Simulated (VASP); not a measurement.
# BAs (F-43m) in VASP: vibrations by perturbation theory with LDA

Aim: the vibrations by perturbation theory of BAs with LDA.

Everything below comes from runs of VASP 6.6.1. Logs are shortened: lines on timing, memory, paths and dates and some standing lists are left out, and cuts for length are marked.

### 1 The cell of the first run

The structure is cubic, space group F-43m (No. 216). Conventional cell: a = 4.732 Å, b = 4.732 Å, c = 4.732 Å, α = 90.00°, β = 90.00°, γ = 90.00°. B (site symmetry -43m) has 4 As at 2.05 Å within 2.7 Å. As (site symmetry -43m) has 4 B at 2.05 Å within 2.7 Å.

### 2 Vibrations by perturbation theory, LDA

Contents of INCAR:

```
PREC     = Accurate       # precision mode
ENCUT    = 500            # plane-wave cutoff, eV
EDIFF    = 1E-8           # SCF threshold, eV
ISMEAR   = 0              # smearing method
SIGMA    = 0.01           # smearing width, eV
LREAL    = F              # projectors in reciprocal space
LASPH    = T              # aspherical terms in the spheres
NELM     = 120            # most SCF steps
ALGO     = Normal         # electronic algorithm
ISIF     = 2              # what is computed and relaxed
LWAVE    = F              # write WAVECAR
LCHARG   = T              # write CHGCAR
GGA      = CA             # functional
NBANDS   = 11             # bands
IBRION   = 8              # ionic algorithm
NSW      = 1              # ionic steps
GGA_COMPAT= F
```

Contents of KPOINTS:

```
Automatic mesh
0
Gamma
  8 8 8
```

Contents of POSCAR:

```
BAs
1.0
    0.0000000000      2.3660927598      2.3660927598
    2.3660927598      0.0000000000      2.3660927598
    2.3660927598      2.3660927598      0.0000000000
B As
1 1
Direct
    0.0000000000      0.0000000000      0.0000000000
    0.2500000000      0.2500000000      0.2500000000
```

Potentials or basis: VASP PAW LDA potentials, release 64 (B, As).

Command:

```console
$ cat potpaw_LDA.64/B/POTCAR potpaw_LDA.64/As/POTCAR > POTCAR
$ mpirun -np 1 vasp_std > vasp.out
```

OUTCAR:

```text
PREC = Accurate
   ENCUT = 500
   EDIFF = 1E-8
   ISMEAR = 0
   LREAL = F
   LASPH = T
   NELM = 120
   ISIF = 2
   GGA = CA
   IBRION = 8
   NSW = 1

 ion  position               nearest neighbor table
   1  0.000  0.000  0.000-   2 2.05   2 2.05   2 2.05   2 2.05
   2  0.250  0.250  0.250-   1 2.05   1 2.05   1 2.05   1 2.05

  LATTYP: Found a face centered cubic cell.
 ALAT       =     4.7321855196

  Lattice vectors:

 A1 = (   0.0000000000,   2.3660927598,   2.3660927598)
 A2 = (   2.3660927598,   0.0000000000,   2.3660927598)
 A3 = (   2.3660927598,   2.3660927598,   0.0000000000)

Analysis of symmetry for initial positions (statically):
=====================================================================
 Subroutine PRICEL returns:
 Original cell was already a primitive cell.

 Routine SETGRP: Setting up the symmetry group for a
 face centered cubic supercell.

 Subroutine GETGRP returns: Found 24 space group operations
 (whereof 24 operations were pure point group operations)
 out of a pool of 48 trial point group operations.

The static configuration has the point symmetry T_d .

Analysis of symmetry for dynamics (positions and initial velocities):
=====================================================================
 Subroutine PRICEL returns:
 Original cell was already a primitive cell.

 Routine SETGRP: Setting up the symmetry group for a
 face centered cubic supercell.

 Subroutine GETGRP returns: Found 24 space group operations
 (whereof 24 operations were pure point group operations)
 out of a pool of 48 trial point group operations.

The dynamic configuration has the point symmetry T_d .

 Subroutine INISYM returns: Found 24 space group operations
 (whereof 24 operations are pure point group operations),
 and found     1 'primitive' translations

----------------------------------------------------------------------------------------

                                     Primitive cell

  volume of cell :      26.4926

  direct lattice vectors                    reciprocal lattice vectors
     0.000000000  2.366092760  2.366092760    -0.211318850  0.211318850  0.211318850
     2.366092760  0.000000000  2.366092760     0.211318850 -0.211318850  0.211318850
     2.366092760  2.366092760  0.000000000     0.211318850  0.211318850 -0.211318850

  length of vectors
     3.346160471  3.346160471  3.346160471     0.366014984  0.366014984  0.366014984

  position of ions in fractional coordinates (direct lattice)
     0.000000000  0.000000000  0.000000000
     0.250000000  0.250000000  0.250000000

  ion indices of the primitive-cell ions
   primitive index   ion index
                 1           1
                 2           2

----------------------------------------------------------------------------------------

 KPOINTS: Automatic mesh

Automatic generation of k-mesh.
 Grid dimensions read from file:
 generate k-points for:    8    8    8

 Generating k-lattice:

  Cartesian coordinates                     Fractional coordinates (reciprocal lattice)
    -0.026414856  0.026414856  0.026414856     0.125000000  0.000000000  0.000000000
     0.026414856 -0.026414856  0.026414856     0.000000000  0.125000000  0.000000000
     0.026414856  0.026414856 -0.026414856     0.000000000  0.000000000  0.125000000

  Length of vectors
     0.045751873  0.045751873  0.045751873

  Shift w.r.t. Gamma in fractional coordinates (k-lattice)
     0.000000000  0.000000000  0.000000000

 Subroutine IBZKPT returns following result:
[... 76 lines left out ...]
   AEXX    =    0.0000 exact exchange contribution
   IVDW    =     0    specifies the selected vdW correction
   LEPSILON=     F    determine dielectric tensor
   LRPA    =     F    only Hartree local field effects (RPA)
 non-spin polarized calculation
 Gauss-broadening in eV      SIGMA  =   0.01
  energy-cutoff  :      500.00
  volume of cell :       26.49
 maximum number of plane-waves:       692
   NGX = 13   NGY = 13   NGZ = 13

--------------------------------------- Ionic step        1  -------------------------------------------

 number of electron       8.0000001 magnetization

 Free energy of the ion-electron system (eV)
  ---------------------------------------------------
  ext. energy  EPLUGINS =         0.00000000
  ---------------------------------------------------
  free energy    TOTEN  =       -12.92350578 eV

  energy without entropy =      -12.92350578  energy(sigma->0) =      -12.92350578

 E-fermi :   6.5946     XC(G=0): -10.9018

 val. band max:        6.4808332018   @ k =   0.0000   0.0000   0.0000
 cond. band min:       7.5937258510   @ k =   0.3750   0.3750   0.0000
 fundamental gap:      1.1128926492
 Fermi energy:         6.5945701752

 k-point     1 :       0.0000    0.0000    0.0000
  band No.  band energies     occupation
      1      -9.1555      2.00000
      2       6.4808      2.00000
      3       6.4808      2.00000
      4       6.4808      2.00000
      5       9.7666      0.00000
      6       9.7666      0.00000
      7       9.7666      0.00000
      8      11.5373      0.00000
      9      15.9803      0.00000
     10      19.6314      0.00000
     11      19.6314      0.00000
[... 309 lines left out ...]
 k-point    24 :      -0.3750    0.2500    0.1250
  band No.  band energies     occupation
      1      -5.6118      2.00000
      2      -1.9396      2.00000
      3       1.8270      2.00000
      4       3.3116      2.00000
      5      10.4391      0.00000
      6      11.2899      0.00000
      7      14.0297      0.00000
      8      15.5927      0.00000
      9      16.8572      0.00000
     10      20.7783      0.00000
     11      21.7892      0.00000

 [... further k-points ...]
[... 5 lines left out ...]
  --------------------------------------------------------------------------------------
  -------------------------------------------------------------------------------------
  Total        0.1589461      0.1589461      0.1589461      0.0000000      0.0000000      0.0000000
  in kB        9.6124755      9.6124755      9.6124755      0.0000000      0.0000000      0.0000000
  external PRESSURE =       9.6124755 kB  Pullay stress =       0.0000000 kB

 VOLUME and BASIS-vectors are now :
 -----------------------------------------------------------------------------
  energy-cutoff  :      500.00
  volume of cell :       26.49
      direct lattice vectors                 reciprocal lattice vectors
     0.000000000  2.366092760  2.366092760    -0.211318850  0.211318850  0.211318850
     2.366092760  0.000000000  2.366092760     0.211318850 -0.211318850  0.211318850
     2.366092760  2.366092760  0.000000000     0.211318850  0.211318850 -0.211318850

 POSITION                                       TOTAL-FORCE (eV/Angst)
 -----------------------------------------------------------------------------------
      0.00000      0.00000      0.00000         0.000000      0.000000      0.000000
      1.18305      1.18305      1.18305        -0.000000     -0.000000     -0.000000
 -----------------------------------------------------------------------------------
    total drift:                                0.000000      0.000000      0.000000

  FREE ENERGIE OF THE ION-ELECTRON SYSTEM (eV)
  ---------------------------------------------------
  free  energy   TOTEN  =       -12.9235057796 eV

  energy  without entropy=      -12.9235057796  energy(sigma->0) =      -12.92350578

[... ionic steps 2 to 3 ...]

--------------------------------------- Ionic step        4  -------------------------------------------

------------------------ aborting loop because EDIFF is reached ----------------------------------------

[... ionic steps 5 to 6 ...]

--------------------------------------- Ionic step        7  -------------------------------------------

 Free energy of the ion-electron system (eV)
  ---------------------------------------------------
  ---------------------------------------------------
  free energy    TOTEN  =        -0.03765776 eV

  energy without entropy =       -0.03765776

------------------------ aborting loop because EDIFF is reached ----------------------------------------

 INTERNAL STRAIN TENSOR  FOR ION    2  DIRECTION 1   (eV/Angst):
 -----------------------------------------------------------------------------
     0.00681  0.00000  0.00000
     0.00000 -0.00082 -7.54825
     0.00000 -7.54825 -0.00082

 INTERNAL STRAIN TENSOR FOR ION    2 for displacements in x,y,z  (eV/Angst):
          X           Y           Z          XY          YZ          ZX
  --------------------------------------------------------------------------------
  x     0.00000    -0.00000     0.00000     0.00000    -7.54825     0.00000
  y    -0.00000     0.00000     0.00000     0.00000     0.00000    -7.54825
  z     0.00000    -0.00000     0.00000    -7.54825     0.00000     0.00000

 SECOND DERIVATIVES (NOT SYMMETRIZED)
 ------------------------------------
               1X          1Y          1Z          2X          2Y          2Z
  1X   -17.275566    0.000000    0.000000   17.275566    0.000000    0.000000
  1Y     0.000000  -17.275566    0.000000    0.000000   17.275566    0.000000
  1Z     0.000000    0.000000  -17.275566    0.000000    0.000000   17.275566
  2X    17.283492    0.000000    0.000000  -17.283492    0.000000    0.000000
  2Y     0.000000   17.283492    0.000000    0.000000  -17.283492    0.000000
  2Z     0.000000    0.000000   17.283492    0.000000    0.000000  -17.283492

 Eigenvectors and eigenvalues of the dynamical matrix
 ----------------------------------------------------

   1 f  =   21.140528 THz   132.829855 2PiTHz  705.172111 cm-1    87.430159 meV
             X         Y         Z           dx          dy          dz
      0.000000  0.000000  0.000000     0.000000    0.934799    0.000000
      1.183046  1.183046  1.183046     0.000000   -0.355178    0.000000
[... 21 lines left out ...]
   6 f/i=    0.001610 THz     0.010115 2PiTHz    0.053699 cm-1     0.006658 meV
             X         Y         Z           dx          dy          dz
      0.000000  0.000000  0.000000     0.000000    0.000000   -0.355178
      1.183046  1.183046  1.183046     0.000000    0.000000   -0.934799

--------------------------------------------------------------------------------------------------------

 ELASTIC MODULI CONTR FROM IONIC RELAXATION (kBar)
 Direction    XX          YY          ZZ          XY          YZ          ZX
 --------------------------------------------------------------------------------
 XX          -0.0000      0.0000     -0.0000     -0.0000     -0.0000      0.0000
 YY           0.0000     -0.0000      0.0000     -0.0000      0.0000      0.0000
 ZZ          -0.0000      0.0000     -0.0000      0.0000     -0.0000     -0.0000
 XY          -0.0000     -0.0000      0.0000   -209.2115      0.0000      0.0000
 YZ          -0.0000      0.0000     -0.0000      0.0000   -209.2115      0.0000
 ZX           0.0000      0.0000     -0.0000      0.0000      0.0000   -209.2115
 --------------------------------------------------------------------------------
```

Wall time 29 s (1 thread of Intel Xeon 8481C, shared host); peak memory 0.19 GiB.

Results:

```yaml
Highest_phonon_frequency_at_Γ_LO-TO_splitting_left_out: 705 cm⁻¹
```

Phonon frequencies in cm⁻¹ (negative: imaginary):
| q point | frequencies |
| --- | --- |
| (0.000, 0.000, 0.000) | 0 0 0 705 705 705 |
